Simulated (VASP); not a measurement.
# MgS (F-43m) in VASP: single point with PBEsol

Aim: the single point of MgS with PBEsol.

All numbers are computed with VASP 6.6.1; they aren't measurements. Logs are shortened: lines on timing, memory, paths and dates and some standing lists are left out, and cuts for length are marked.

## 1. The cell of the first run

The structure is cubic, space group F-43m (No. 216). Conventional cell: a = 5.662 Å, b = 5.662 Å, c = 5.662 Å, α = 90.00°, β = 90.00°, γ = 90.00°. Mg (site symmetry -43m) has 4 S at 2.45 Å within 3.2 Å. Within 3.2 Å of S (site symmetry -43m) lie 4 Mg at 2.45 Å.

## 2. Single point, PBEsol

Contents of INCAR:

```
SYSTEM = MgS
  PREC = Accurate
  ENCUT = 840
  EDIFF = 1E-6
  ISMEAR = 0
  SIGMA = 0.5
  LREAL = .False.
  LASPH = .True.
  NELM = 120
  ALGO = Normal
  ISIF = 2
  LWAVE = .False.
  LCHARG = .True.
  GGA = PS
  LELF = .True.
  LVHAR = .True.
  NBANDS = 15
  GGA_COMPAT = .False.
```

Contents of KPOINTS:

```
regular mesh
0
Gamma
  6 6 6
  0 0 0
```

Contents of POSCAR:

```
MgS
1.0
    0.0000000000      2.8308768389      2.8308768389
    2.8308768389      0.0000000000      2.8308768389
    2.8308768389      2.8308768389      0.0000000000
Mg S
1 1
Direct
    0.0000000000      0.0000000000      0.0000000000
    0.2500000000      0.2500000000      0.2500000000
```

Potentials or basis: VASP PAW PBE potentials, release 64 (Mg_sv, S).

Command:

```
cat potpaw_PBE.64/Mg_sv/POTCAR potpaw_PBE.64/S/POTCAR > POTCAR
mpirun -np 1 vasp_std > vasp.out
```

OUTCAR:

```text
SYSTEM = MgS
   PREC = Accurate
   ENCUT = 840
   EDIFF = 1E-6
   ISMEAR = 0
   LREAL = .False.
   LASPH = .True.
   NELM = 120
   ISIF = 2
   GGA = PS

 ion  position               nearest neighbor table
   1  0.000  0.000  0.000-   2 2.45   2 2.45   2 2.45   2 2.45
   2  0.250  0.250  0.250-   1 2.45   1 2.45   1 2.45   1 2.45

  LATTYP: Found a face centered cubic cell.
 ALAT       =     5.6617536778

  Lattice vectors:

 A1 = (   0.0000000000,   2.8308768389,   2.8308768389)
 A2 = (   2.8308768389,   0.0000000000,   2.8308768389)
 A3 = (   2.8308768389,   2.8308768389,   0.0000000000)

Analysis of symmetry for initial positions (statically):
=====================================================================
 Subroutine PRICEL returns:
 Original cell was already a primitive cell.

 Routine SETGRP: Setting up the symmetry group for a
 face centered cubic supercell.

 Subroutine GETGRP returns: Found 24 space group operations
 (whereof 24 operations were pure point group operations)
 out of a pool of 48 trial point group operations.

The static configuration has the point symmetry T_d .

Analysis of symmetry for dynamics (positions and initial velocities):
=====================================================================
 Subroutine PRICEL returns:
 Original cell was already a primitive cell.

 Routine SETGRP: Setting up the symmetry group for a
 face centered cubic supercell.

 Subroutine GETGRP returns: Found 24 space group operations
 (whereof 24 operations were pure point group operations)
 out of a pool of 48 trial point group operations.

The dynamic configuration has the point symmetry T_d .

 Subroutine INISYM returns: Found 24 space group operations
 (whereof 24 operations are pure point group operations),
 and found     1 'primitive' translations

----------------------------------------------------------------------------------------

                                     Primitive cell

  volume of cell :      45.3725

  direct lattice vectors                    reciprocal lattice vectors
     0.000000000  2.830876839  2.830876839    -0.176623721  0.176623721  0.176623721
     2.830876839  0.000000000  2.830876839     0.176623721 -0.176623721  0.176623721
     2.830876839  2.830876839  0.000000000     0.176623721  0.176623721 -0.176623721

  length of vectors
     4.003464419  4.003464419  4.003464419     0.305921258  0.305921258  0.305921258

  position of ions in fractional coordinates (direct lattice)
     0.000000000  0.000000000  0.000000000
     0.250000000  0.250000000  0.250000000

  ion indices of the primitive-cell ions
   primitive index   ion index
                 1           1
                 2           2

----------------------------------------------------------------------------------------

 KPOINTS: regular mesh

Automatic generation of k-mesh.
 Grid dimensions read from file:
 generate k-points for:    6    6    6

 Generating k-lattice:

  Cartesian coordinates                     Fractional coordinates (reciprocal lattice)
    -0.029437287  0.029437287  0.029437287     0.166666667  0.000000000  0.000000000
     0.029437287 -0.029437287  0.029437287     0.000000000  0.166666667  0.000000000
     0.029437287  0.029437287 -0.029437287     0.000000000  0.000000000  0.166666667

  Length of vectors
     0.050986876  0.050986876  0.050986876

  Shift w.r.t. Gamma in fractional coordinates (k-lattice)
     0.000000000  0.000000000  0.000000000

 Subroutine IBZKPT returns following result:
 ===========================================

 Found     16 irreducible k-points:

 Following reciprocal coordinates:
            Coordinates               Weight
  0.000000  0.000000  0.000000      1.000000
  0.166667  0.000000  0.000000      8.000000
  0.333333  0.000000  0.000000      8.000000
  0.500000  0.000000  0.000000      4.000000
  0.166667  0.166667  0.000000      6.000000
  0.333333  0.166667  0.000000     24.000000
[... 8 lines left out ...]
 -0.333333  0.333333  0.166667     24.000000
 -0.333333  0.500000  0.166667     12.000000
   k-points           NKPTS =     16   k-points in BZ     NKDIM =     16   number of bands    NBANDS=     15
   number of dos      NEDOS =    301   number of ions     NIONS =      2
   total plane-waves  NPLWV =  64000
   dimension x,y,z NGX =    40 NGY =   40 NGZ =   40
   dimension x,y,z NGXF=    80 NGYF=   80 NGZF=   80
   ions per type =               1   1
   NGX,Y,Z   is equivalent  to a cutoff of  16.61, 16.61, 16.61 a.u.
   NGXF,Y,Z  is equivalent  to a cutoff of  33.22, 33.22, 33.22 a.u.
 SYSTEM =  MgS
   PREC   = accura    normal or accurate (medium, high low for compatibility)
   ISTART =      0    job   : 0-new  1-cont  2-samecut
   ICHARG =      2    charge: 1-file 2-atom 10-const
   ISPIN  =      1    spin polarized calculation?
   LNONCOLLINEAR =      F non collinear calculations
   LSORBIT =      F    spin-orbit coupling
   LASPH  =      T    aspherical Exc in radial PAW
   ENCUT  =  840.0 eV  61.74 Ry    7.86 a.u.   9.46  9.46  9.46*2*pi/ulx,y,z
   NELM   =    120;   NELMIN=  2; NELMDL= -5     # of ELM steps
   EDIFF  = 0.1E-05   stopping-criterion for ELM
   LREAL  =      F    real-space projection
   EDIFFG = 0.1E-04   stopping-criterion for IOM
   NSW    =      0    number of steps for IOM
   IBRION =     -1    ionic relax: 0-MD 1-quasi-New 2-CG
   NFREE  =      0    steps in history (QN), initial steepest desc. (CG)
   ISIF   =      2    stress and relaxation
   ISYM   =      2    0-nonsym 1-usesym 2-fastsym
   POTIM  = 0.5000    time-step for ionic-motion
   TEBEG  =    0.0;   TEEND  =   0.0 temperature during run
   PSTRESS=    0.0 pullay stress
   NELECT =      16.0000    total number of electrons
   NUPDOWN=      -1.0000    fix difference up-down
   EMIN   =  10.00;   EMAX   =-10.00  energy-range for DOS
   EFERMI =   0.00;   METHOD = LEGACY
   ISMEAR =     0;   SIGMA  =   0.50  broadening in eV -4-tet -1-fermi 0-gaus
   EFERMI_NEDOS =   21; number of points for ismear=-14 and -15
   IALGO  =     38    algorithm
   IMIX   =      4    mixing-type and parameters
     AMIX     =   0.40;   BMIX     =  1.00
     AMIX_MAG =   1.60;   BMIX_MAG =  1.00
  volume/ion in A,a.u.               =      22.69       153.09
  Fermi-wavevector in a.u.,A,eV,Ry     =   1.156602  2.185660 18.200890  1.337728
  Thomas-Fermi vector in A             =   2.293221
   LORBIT       =      0    0 simple, 1 ext, 2 COOP (PROOUT), +10 PAW based schemes
   GGA     = PS    functional components
   LHFCALC =     F    Hartree Fock is set to
   AEXX    =    0.0000 exact exchange contribution
   IVDW    =     0    specifies the selected vdW correction
   LEPSILON=     F    determine dielectric tensor
   LRPA    =     F    only Hartree local field effects (RPA)
 non-spin polarized calculation
 Gauss-broadening in eV      SIGMA  =   0.50
  energy-cutoff  :      840.00
  volume of cell :       45.37
 maximum number of plane-waves:      2565
 NGX is ok and might be reduce to    40

 number of electron      15.9999995 magnetization

 Free energy of the ion-electron system (eV)
  ---------------------------------------------------
  ext. energy  EPLUGINS =         0.00000000
  ---------------------------------------------------
  free energy    TOTEN  =        -8.91765615 eV

  energy without entropy =       -8.91765600  energy(sigma->0) =       -8.91765607

 E-fermi :   2.6250     XC(G=0):  -8.6984

 val. band max:        0.8924855784   @ k =   0.0000   0.0000   0.0000
 cond. band min:       4.1905306454   @ k =   0.0000   0.0000   0.0000
 fundamental gap:      3.2980450670
 Fermi energy:         2.6249870394

 k-point     1 :       0.0000    0.0000    0.0000
  band No.  band energies     occupation
      1     -72.4953      2.00000
      2     -39.4456      2.00000
      3     -39.4456      2.00000
      4     -39.4456      2.00000
      5     -10.3745      2.00000
      6       0.8925      2.00000
      7       0.8925      2.00000
      8       0.8925      2.00000
      9       4.1905      0.00001
     10       8.7648      0.00000
     11       8.7648      0.00000
     12       8.7648      0.00000
     13      11.6752      0.00000
     14      11.6752      0.00000
     15      14.4545      0.00000

 k-point     2 :       0.1667    0.0000    0.0000
  band No.  band energies     occupation
      1     -72.4951      2.00000
      2     -39.4463      2.00000
      3     -39.4457      2.00000
      4     -39.4457      2.00000
      5     -10.2200      2.00000
      6      -0.2026      2.00000
      7       0.8021      2.00000
      8       0.8021      2.00000
      9       5.2107      0.00000
     10       8.5032      0.00000
     11       9.0170      0.00000
     12       9.0170      0.00000
     13      11.0579      0.00000
     14      11.0579      0.00000
     15      13.4676      0.00000

 k-point     3 :       0.3333    0.0000    0.0000
  band No.  band energies     occupation
      1     -72.4951      2.00000
      2     -39.4475      2.00000
      3     -39.4459      2.00000
      4     -39.4459      2.00000
      5      -9.8745      2.00000
      6      -1.6718      2.00000
      7       0.6383      2.00000
      8       0.6383      2.00000
      9       5.9100      0.00000
     10       8.7269      0.00000
     11       8.7269      0.00000
     12       8.9271      0.00000
     13      12.0216      0.00000
     14      12.0216      0.00000
     15      12.8329      0.00000
[... 199 lines left out ...]
 k-point    15 :      -0.3333    0.3333    0.1667
  band No.  band energies     occupation
      1     -72.4950      2.00000
      2     -39.4478      2.00000
      3     -39.4469      2.00000
      4     -39.4464      2.00000
      5      -9.5056      2.00000
      6      -1.6877      2.00000
      7      -0.7994      2.00000
      8      -0.0167      2.00000
      9       6.5143      0.00000
     10       7.8250      0.00000
     11       9.2290      0.00000
     12      10.0923      0.00000
     13      12.0210      0.00000
     14      13.8284      0.00000
     15      15.1219      0.00000

 k-point    16 :      -0.3333    0.5000    0.1667
  band No.  band energies     occupation
      1     -72.4950      2.00000
      2     -39.4479      2.00000
      3     -39.4469      2.00000
      4     -39.4466      2.00000
      5      -9.4464      2.00000
      6      -1.6455      2.00000
      7      -0.6894      2.00000
      8      -0.3902      2.00000
      9       5.7179      0.00000
     10       7.6514      0.00000
     11      10.1685      0.00000
     12      10.2058      0.00000
     13      13.3006      0.00000
     14      14.6308      0.00000
     15      14.7492      0.00000

------------------------ aborting loop because EDIFF is reached ----------------------------------------

  FORCE on cell =-STRESS in cart. coord.  units (eV):
  Direction    XX          YY          ZZ          XY          YZ          ZX
  --------------------------------------------------------------------------------------
  -------------------------------------------------------------------------------------
  Total       -0.0990984     -0.0990984     -0.0990984      0.0000000     -0.0000000     -0.0000000
  in kB       -3.4993262     -3.4993262     -3.4993262      0.0000000     -0.0000000     -0.0000000
  external PRESSURE =      -3.4993262 kB  Pullay stress =       0.0000000 kB

 VOLUME and BASIS-vectors are now :
 -----------------------------------------------------------------------------
  energy-cutoff  :      840.00
  volume of cell :       45.37
      direct lattice vectors                 reciprocal lattice vectors
     0.000000000  2.830876839  2.830876839    -0.176623721  0.176623721  0.176623721
     2.830876839  0.000000000  2.830876839     0.176623721 -0.176623721  0.176623721
     2.830876839  2.830876839  0.000000000     0.176623721  0.176623721 -0.176623721

 POSITION                                       TOTAL-FORCE (eV/Angst)
 -----------------------------------------------------------------------------------
      0.00000      0.00000      0.00000         0.000000     -0.000000      0.000000
      1.41544      1.41544      1.41544        -0.000000      0.000000     -0.000000
 -----------------------------------------------------------------------------------
    total drift:                                0.000000      0.000000     -0.000000

  FREE ENERGIE OF THE ION-ELECTRON SYSTEM (eV)
  ---------------------------------------------------
  free  energy   TOTEN  =        -8.9176561510 eV

  energy  without entropy=       -8.9176559951  energy(sigma->0) =       -8.91765607
```

It took 22 s on 1 thread of Intel Xeon Platinum 8488C (Sapphire Rapids), shared host; peak memory 0.23 GiB.

What came out:

- Free energy: -8.9177 eV
- Pressure: -0.3 GPa
- Band gap on the k mesh: 3.30 eV

Levels at points of the mesh, in eV from the valence-band top:
```csv
k point,band 4,band 5,band 6,band 7,band 8,band 9,band 10,band 11,band 12,band 13
"(0.00, 0.00, 0.00)",-40.34,-11.27,0.00,0.00,0.00,3.30,7.87,7.87,7.87,10.78
"(0.50, 0.00, 0.00)",-40.34,-10.57,-3.18,-0.33,-0.33,5.00,7.54,7.54,8.42,12.71
"(0.50, 0.50, 0.00)",-40.34,-10.35,-2.85,-1.04,-1.04,3.71,5.55,11.03,12.16,12.16
```

Caveat: so wide a smearing shifts energies and pressures; the structure was generated, so it needn't be the stable form of MgS; the PAW data sets were made with another functional, which shifts forces and pressure a little.
